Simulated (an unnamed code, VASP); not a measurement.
HfTe6Mo: VASP beside the unnamed code

```
CELL_PARAMETERS angstrom
3.75753 0.00000 0.00000
-1.87876 3.25411 0.00000
0.00000 0.00000 20.34933
ATOMIC_POSITIONS crystal
Hf 0.00000 0.00000 0.00001
Te 0.00000 0.00000 0.62851
Te 0.33333 0.66667 0.72978
Te 0.66667 0.33333 0.90781
Te 0.33333 0.66667 0.09183
Te 0.66667 0.33333 0.27257
Te 0.66667 0.33333 0.44345
Mo 0.00000 0.00000 0.35804
```

Alike in both runs: functional PBE; k mesh 5 × 5 × 1; occupations gaussian, width 0.2 eV; no spin polarisation.

The unnamed code relaxed the structure, and its values are those at the end. VASP's run is a single point on that final structure, the one shown.

|  | VASP | unnamed code |
| --- | --- | --- |
| version | VASP 6.6.1 | unnamed code |
| potentials or method | VASP PAW PBE potentials, release 64 (Hf_pv, Te, Mo_sv) | scalar-relativistic, plane waves, PAW |
| plane-wave cutoff (eV) | 500 | 420 |
| valence electrons in the cell | 60 | 136 |

```csv
,VASP,unnamed code,unnamed code less VASP
gap on the k mesh at the Fermi level (eV),none,none,-
pressure (GPa),-0.1,0.0,+0.05
rms of the force components (eV/Å),0.012,0.007,-0.0045
```

A gap of «none» marks a metal or a gap that the smearing closes. VASP's potentials hold 60 valence electrons a cell and the unnamed code's 136, so a difference there can come from the potentials and not from the codes.

The k mesh is coarse, so the values compare programs but aren't converged. Neither program's run includes spin-orbit coupling.

Time and hardware:

- unnamed code: 69 s of wall time on 1 thread of an Intel Xeon Platinum 8259CL (Skylake/Cascade Lake), started by `dft run input.yaml --threads 1 --pin off --max-ram 2560MiB --backend cpu --events-out ev --progress --plain --runs-dir out`.

Each time is that of a single run on a shared host, so it is rough. The unnamed code's time covers its whole relaxation, of 6 steps. The unnamed code was a development build. These times show the scale of the cost.
